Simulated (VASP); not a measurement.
# Au in VASP: notebook

The runs below take Au through single point, with PBE, PBE+U.

Everything below comes from runs of VASP 6.6.1. Logs are shortened: lines on timing, memory, paths and dates and some standing lists are left out, and cuts for length are marked.

**1. The cell of the first run**

The cell holds a slab with vacuum, 1 atom: a = 2.860 Å, b = 4.671 Å, c = 16.000 Å, α = 90.00°, β = 90.00°, γ = 90.00°.

**2. Single point, PBE**

Contents of INCAR:

```
PREC = Accurate
ENCUT = 400
EDIFF = 1E-6
ISMEAR = -1
SIGMA = 0.1
LREAL = F
LASPH = T
NELM = 120
ALGO = Normal
ISIF = 2
LWAVE = F
LCHARG = F
LDIPOL = T
IDIPOL = 3
DIPOL = 0.5 0.5 0.500
GGA = PE
NBANDS = 12
GGA_COMPAT = F
NELMDL = -8
```

Contents of KPOINTS:

```
regular mesh
0
Gamma
  14 9 1
```

Contents of POSCAR:

```
Au
1.0
    2.8603247244      0.0000000000      0.0000000000
    0.0000000000      4.6708907156      0.0000000000
    0.0000000000      0.0000000000     16.0000000000
Au
1
Direct
    0.0000000000      0.0000000000      0.5000000000
```

Potentials or basis: VASP PAW PBE potentials, release 64 (Au).

Started as:

```
> cat potpaw_PBE.64/Au/POTCAR > POTCAR
> mpirun -np 1 vasp_std > vasp.out
```

OUTCAR:

```text
PREC = Accurate
   ENCUT = 400
   EDIFF = 1E-6
   ISMEAR = -1
   LREAL = F
   LASPH = T
   NELM = 120
   ISIF = 2
   GGA = PE
   NELMDL = -8

 ion  position               nearest neighbor table
   1  0.000  0.000  0.500-

  LATTYP: Found a simple orthorhombic cell.
 ALAT       =     2.8603247244
 B/A-ratio  =     1.6329931618
 C/A-ratio  =     5.5937704777

  Lattice vectors:

 A1 = (   2.8603247244,   0.0000000000,   0.0000000000)
 A2 = (   0.0000000000,   4.6708907156,   0.0000000000)
 A3 = (   0.0000000000,   0.0000000000,  16.0000000000)

Analysis of symmetry for initial positions (statically):
=====================================================================
 Subroutine PRICEL returns:
 Original cell was already a primitive cell.

 Routine SETGRP: Setting up the symmetry group for a
 simple orthorhombic supercell.

 Subroutine GETGRP returns: Found  8 space group operations
 (whereof  8 operations were pure point group operations)
 out of a pool of  8 trial point group operations.

The static configuration has the point symmetry D_2h.

Analysis of symmetry for dynamics (positions and initial velocities):
=====================================================================
 Subroutine PRICEL returns:
 Original cell was already a primitive cell.

 Routine SETGRP: Setting up the symmetry group for a
 simple orthorhombic supercell.

 Subroutine GETGRP returns: Found  8 space group operations
 (whereof  8 operations were pure point group operations)
 out of a pool of  8 trial point group operations.

The dynamic configuration has the point symmetry D_2h.

 Subroutine INISYM returns: Found  8 space group operations
 (whereof  8 operations are pure point group operations),
 and found     1 'primitive' translations

----------------------------------------------------------------------------------------

                                     Primitive cell

  volume of cell :     213.7642

  direct lattice vectors                    reciprocal lattice vectors
     2.860324724  0.000000000  0.000000000     0.349610655  0.000000000  0.000000000
     0.000000000  4.670890716  0.000000000     0.000000000  0.214091928  0.000000000
     0.000000000  0.000000000 16.000000000     0.000000000  0.000000000  0.062500000

  length of vectors
     2.860324724  4.670890716 16.000000000     0.349610655  0.214091928  0.062500000

  position of ions in fractional coordinates (direct lattice)
     0.000000000  0.000000000  0.500000000

  ion indices of the primitive-cell ions
   primitive index   ion index
                 1           1

----------------------------------------------------------------------------------------

 KPOINTS: regular mesh

Automatic generation of k-mesh.
 Grid dimensions read from file:
 generate k-points for:   14    9    1

 Generating k-lattice:

  Cartesian coordinates                     Fractional coordinates (reciprocal lattice)
     0.024972190  0.000000000  0.000000000     0.071428571  0.000000000  0.000000000
     0.000000000  0.023787992  0.000000000     0.000000000  0.111111111  0.000000000
     0.000000000  0.000000000  0.062500000     0.000000000  0.000000000  1.000000000

  Length of vectors
     0.024972190  0.023787992  0.062500000

  Shift w.r.t. Gamma in fractional coordinates (k-lattice)
     0.000000000  0.000000000  0.000000000

 Subroutine IBZKPT returns following result:
 ===========================================

 Found     40 irreducible k-points:

 Following reciprocal coordinates:
            Coordinates               Weight
  0.000000  0.000000  0.000000      1.000000
  0.071429  0.000000  0.000000      2.000000
  0.142857  0.000000  0.000000      2.000000
  0.214286  0.000000  0.000000      2.000000
  0.285714  0.000000  0.000000      2.000000
  0.357143  0.000000  0.000000      2.000000
[... 16 lines left out ...]
  0.428571  0.222222  0.000000      4.000000
  0.500000  0.222222  0.000000      2.000000
 [... further k-points ...]
   k-points           NKPTS =     40   k-points in BZ     NKDIM =     40   number of bands    NBANDS=     12
   number of dos      NEDOS =    301   number of ions     NIONS =      1
   total plane-waves  NPLWV =  64800
   dimension x,y,z NGX =    20 NGY =   30 NGZ =  108
   dimension x,y,z NGXF=    40 NGYF=   60 NGZF=  216
   ions per type =               1
   NGX,Y,Z   is equivalent  to a cutoff of  11.62, 10.68, 11.22 a.u.
   NGXF,Y,Z  is equivalent  to a cutoff of  23.25, 21.36, 22.44 a.u.
 SYSTEM =  unknown system
   PREC   = accura    normal or accurate (medium, high low for compatibility)
   ISTART =      0    job   : 0-new  1-cont  2-samecut
   ICHARG =      2    charge: 1-file 2-atom 10-const
   ISPIN  =      1    spin polarized calculation?
   LNONCOLLINEAR =      F non collinear calculations
   LSORBIT =      F    spin-orbit coupling
   LASPH  =      T    aspherical Exc in radial PAW
   ENCUT  =  400.0 eV  29.40 Ry    5.42 a.u.   4.66  7.62 26.09*2*pi/ulx,y,z
   NELM   =    120;   NELMIN=  2; NELMDL= -8     # of ELM steps
   EDIFF  = 0.1E-05   stopping-criterion for ELM
   LREAL  =      F    real-space projection
   EDIFFG = 0.1E-04   stopping-criterion for IOM
   NSW    =      0    number of steps for IOM
   IBRION =     -1    ionic relax: 0-MD 1-quasi-New 2-CG
   NFREE  =      0    steps in history (QN), initial steepest desc. (CG)
   ISIF   =      2    stress and relaxation
   ISYM   =      2    0-nonsym 1-usesym 2-fastsym
   POTIM  = 0.5000    time-step for ionic-motion
   TEBEG  =    0.0;   TEEND  =   0.0 temperature during run
   PSTRESS=    0.0 pullay stress
   NELECT =      11.0000    total number of electrons
   NUPDOWN=      -1.0000    fix difference up-down
   EMIN   =  10.00;   EMAX   =-10.00  energy-range for DOS
   EFERMI =   0.00;   METHOD = LEGACY
   ISMEAR =    -1;   SIGMA  =   0.10  broadening in eV -4-tet -1-fermi 0-gaus
   EFERMI_NEDOS =   21; number of points for ismear=-14 and -15
   IALGO  =     38    algorithm
   IMIX   =      4    mixing-type and parameters
     AMIX     =   0.40;   BMIX     =  1.00
     AMIX_MAG =   1.60;   BMIX_MAG =  1.00
  volume/ion in A,a.u.               =     213.76      1442.55
  Fermi-wavevector in a.u.,A,eV,Ry     =   0.608921  1.150693  5.044828  0.370784
  Thomas-Fermi vector in A             =   1.663927
   LORBIT       =      0    0 simple, 1 ext, 2 COOP (PROOUT), +10 PAW based schemes
   GGA     = PE    functional components
   LHFCALC =     F    Hartree Fock is set to
   AEXX    =    0.0000 exact exchange contribution
   IVDW    =     0    specifies the selected vdW correction
   LEPSILON=     F    determine dielectric tensor
   LRPA    =     F    only Hartree local field effects (RPA)
 non-spin polarized calculation
  energy-cutoff  :      400.00
  volume of cell :      213.76
 maximum number of plane-waves:      3912
 NGX is ok and might be reduce to    20

 dipolmoment           0.000000      0.000000     -0.000000 electrons x Angstroem

 number of electron      11.0000001 magnetization

 dipolmoment           0.000000      0.000000      0.000000 electrons x Angstroem

 Free energy of the ion-electron system (eV)
  ---------------------------------------------------
  ext. energy  EPLUGINS =         0.00000000
  ---------------------------------------------------
  free energy    TOTEN  =        -1.59777907 eV

  energy without entropy =       -1.56422126  energy(sigma->0) =       -1.58100016

 E-fermi :  -5.2311     XC(G=0):  -2.0669

 val. band max:       -5.2378636487   @ k =   0.2143   0.4444   0.0000
 cond. band min:      -5.1017831503   @ k =   0.2857   0.2222   0.0000
 fundamental gap:      0.1360804984
 Fermi energy:        -5.2310649978

 k-point     1 :       0.0000    0.0000    0.0000
  band No.  band energies     occupation
      1      -8.7531      2.00000
      2      -6.4826      1.99999
      3      -6.3162      1.99996
      4      -6.1712      1.99983
      5      -5.5879      1.94512
      6      -5.5851      1.94364
      7      -1.2903      0.00000
      8       0.9264      0.00000
      9       1.3831      0.00000
     10       1.8647      0.00000
     11       2.0402      0.00000
     12       4.3160      0.00000

 k-point     2 :       0.0714    0.0000    0.0000
  band No.  band energies     occupation
      1      -8.5904      2.00000
      2      -6.4602      1.99999
      3      -6.3027      1.99996
      4      -6.1320      1.99976
      5      -5.6957      1.98099
      6      -5.6903      1.97994
      7      -1.1441      0.00000
      8       1.0179      0.00000
      9       1.5578      0.00000
     10       1.9680      0.00000
     11       2.1305      0.00000
     12       4.3903      0.00000

 k-point     3 :       0.1429    0.0000    0.0000
  band No.  band energies     occupation
      1      -8.1136      2.00000
      2      -6.4007      1.99998
      3      -6.2646      1.99994
      4      -6.0084      1.99916
      5      -5.9789      1.99887
      6      -5.9582      1.99861
      7      -0.7404      0.00000
      8       1.2926      0.00000
      9       2.0439      0.00000
     10       2.2739      0.00000
     11       2.4017      0.00000
     12       4.6126      0.00000
[... 286 lines left out ...]
 k-point    23 :       0.4286    0.2222    0.0000
  band No.  band energies     occupation
      1      -7.1514      2.00000
      2      -7.1498      2.00000
      3      -6.0787      1.99958
      4      -6.0648      1.99952
      5      -5.7124      1.98389
      6      -2.6040      0.00000
      7       1.1112      0.00000
      8       2.7161      0.00000
      9       3.4167      0.00000
     10       4.6497      0.00000
     11       5.3411      0.00000
     12       5.7213      0.00000

 k-point    24 :       0.5000    0.2222    0.0000
  band No.  band energies     occupation
      1      -7.2142      2.00000
      2      -7.2128      2.00000
      3      -6.0629      1.99951
      4      -6.0496      1.99944
      5      -5.6372      1.96613
      6      -0.8960      0.00000
      7      -0.7643      0.00000
      8       3.2835      0.00000
      9       3.9676      0.00000
     10       5.1360      0.00000
     11       5.6203      0.00000
     12       5.8755      0.00000

 [... further k-points ...]

------------------------ aborting loop because EDIFF is reached ----------------------------------------

 vacuum level on the upper side and lower side of the slab       (xc-potential included)        -0.008        -0.008

  FORCE on cell =-STRESS in cart. coord.  units (eV):
  Direction    XX          YY          ZZ          XY          YZ          ZX
  --------------------------------------------------------------------------------------
  -------------------------------------------------------------------------------------
  Total       -3.0162944     -0.2681600     -0.0139701      0.0000000      0.0000000      0.0000000
  in kB      -22.6073307     -2.0098776     -0.1047068      0.0000000      0.0000000      0.0000000
  external PRESSURE =      -8.2406384 kB  Pullay stress =       0.0000000 kB

 VOLUME and BASIS-vectors are now :
 -----------------------------------------------------------------------------
  energy-cutoff  :      400.00
  volume of cell :      213.76
      direct lattice vectors                 reciprocal lattice vectors
     2.860324724  0.000000000  0.000000000     0.349610655  0.000000000  0.000000000
     0.000000000  4.670890716  0.000000000     0.000000000  0.214091928  0.000000000
     0.000000000  0.000000000 16.000000000     0.000000000  0.000000000  0.062500000

 POSITION                                       TOTAL-FORCE (eV/Angst)
 -----------------------------------------------------------------------------------
      0.00000      0.00000      8.00000         0.000000      0.000000      0.000000
 -----------------------------------------------------------------------------------
    total drift:                                0.000000      0.000000      0.000000

  FREE ENERGIE OF THE ION-ELECTRON SYSTEM (eV)
  ---------------------------------------------------
  free  energy   TOTEN  =        -1.5977790674 eV

  energy  without entropy=       -1.5642212555  energy(sigma->0) =       -1.58100016

 vacuum level on the upper side and lower side of the slab         1.120         1.120
```

Wall time 89 s (1 thread of Intel Xeon 8481C, shared host); peak memory 0.26 GiB.

Results:

```
Free energy            : -1.5978 eV
Band gap on the k mesh : zero (an odd number of electrons rules out a gap without spin polarisation)
```

Caveat: spin-orbit coupling is left out, which moves the levels of the heavy elements.

**3. Single point, PBE+U**

Contents of INCAR:

```
  PREC = Accurate
  ENCUT = 400
  EDIFF = 1E-6
  ISMEAR = -1
  SIGMA = 0.1
  LREAL = False
  LASPH = True
  NELM = 200
  ALGO = Normal
  ISIF = 2
  LWAVE = False
  LCHARG = True
  LMAXMIX = 4
  LDAU = True
  LDAUTYPE = 2
  LDAUL = 2
  LDAUU = 4
  LDAUJ = 0
  LDAUPRINT = 1
  LDIPOL = True
  IDIPOL = 3
  DIPOL = 0.5 0.5 0.500
  GGA = PE
  LELF = True
  LVHAR = True
  LVACPOTAV = True
  NBANDS = 12
  GGA_COMPAT = False
  NELMDL = -8
```

KPOINTS is that of step 2.

POSCAR is that of step 2.

Potentials or basis: VASP PAW PBE potentials, release 64 (Au).

Started as:

```
> cat potpaw_PBE.64/Au/POTCAR > POTCAR
> mpirun -np 1 vasp_std > vasp.out
```

Wall time 70 s (1 thread of Intel Xeon 8481C, shared host); peak memory 0.26 GiB.

The run converged. Its results:

```
Free energy            : 0.0960 eV
Band gap on the k mesh : zero (an odd number of electrons rules out a gap without spin polarisation)
```

Levels at points of the mesh, in eV from the Fermi level:
| k point | band 1 | band 2 | band 3 | band 4 | band 5 | band 6 | band 7 | band 8 | band 9 | band 10 |
| --- | --- | --- | --- | --- | --- | --- | --- | --- | --- | --- |
| (0.00, 0.00, 0.00) | -4.19 | -2.33 | -2.24 | -1.50 | -1.50 | -1.20 | 3.85 | 5.88 | 6.66 | 6.85 |
| (0.50, 0.00, 0.00) | -3.05 | -3.02 | -2.04 | -1.98 | -1.32 | 4.23 | 4.25 | 8.16 | 9.81 | 10.41 |

Eigenvalues of the final occupation matrices:
| site | spin | trace | eigenvalues |
| --- | --- | --- | --- |
| site 1 d | 1 | 4.58 | 0.90 0.92 0.92 0.92 0.92 |
| site 1 d | 2 | 4.58 | 0.90 0.92 0.92 0.92 0.92 |

Caveat: spin-orbit coupling is left out, which moves the levels of the heavy elements; U without spin polarisation on a metal has little footing; the U is typed as a test and isn't derived for this compound.

The gap in the log of VASP goes by the Fermi energy; the results here count the filled bands.